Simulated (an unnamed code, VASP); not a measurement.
## One calculation of Sc3SbP2, two programs

```xyz
6
Lattice="3.7060 0.0000 0.0000 -1.8530 3.2095 0.0000 0.0000 0.0000 11.9429" Properties=species:S:1:pos:R:3 pbc="T T T"
Sc    0.0000    0.0000    9.0885
Sc    0.0000    0.0000    2.8544
Sc    0.0000    0.0000    5.9714
Sb    0.0000    0.0000    0.0000
P     0.0000    2.1396    7.6218
P     1.8530    1.0698    4.3211
```

Alike in both runs: functional PBE; k mesh 12 × 12 × 4; occupations gaussian, width 0.1 eV; no spin polarisation.

The unnamed code relaxed the structure, and its values are those at the end. VASP's run is a single point on that final structure, the one shown.

```csv
,VASP,unnamed code
version,VASP 6.6.1,unnamed code
potentials or method,"VASP PAW PBE potentials, release 64 (Sc_sv, Sb, P)","scalar-relativistic, plane waves, PAW"
plane-wave cutoff (eV),520,420
valence electrons in the cell,48,58
```

VASP gave:

```
gap on the k mesh at the Fermi level (eV) : none
pressure (GPa)                            : 0.1
rms of the force components (eV/Å)        : 0.007
```

**Question.** Which values does the unnamed code return?

**Answer.** gap on the k mesh at the Fermi level (eV): none; pressure (GPa): 0.0; rms of the force components (eV/Å): 0.002.

A gap of «none» marks a metal or a gap that the smearing closes. With one functional, cell and mesh, what is left measures potentials, basis and numerics. VASP's potentials hold 48 valence electrons a cell and the unnamed code's 58, so a difference there can come from the potentials and not from the codes.

Spin-orbit coupling is off throughout.

How long it took:

|  | unnamed code | VASP |
| --- | --- | --- |
| wall time | 83 s | not given |
| run on | 1 thread | 1 core |
| processor | Intel Xeon at 2.7 GHz | virtual AMD Turin |
| launch command | `dft run input.yaml --threads 1 --pin off --max-ram 2560MiB --backend cpu --events-out ev --progress --plain --runs-dir out` | `mpirun -np 1 vasp_std > vasp.out` |

Each time is that of a single run on a host shared with other jobs, which can slow it. The unnamed code's time covers its whole relaxation, of 4 steps. The unnamed code was a development build.
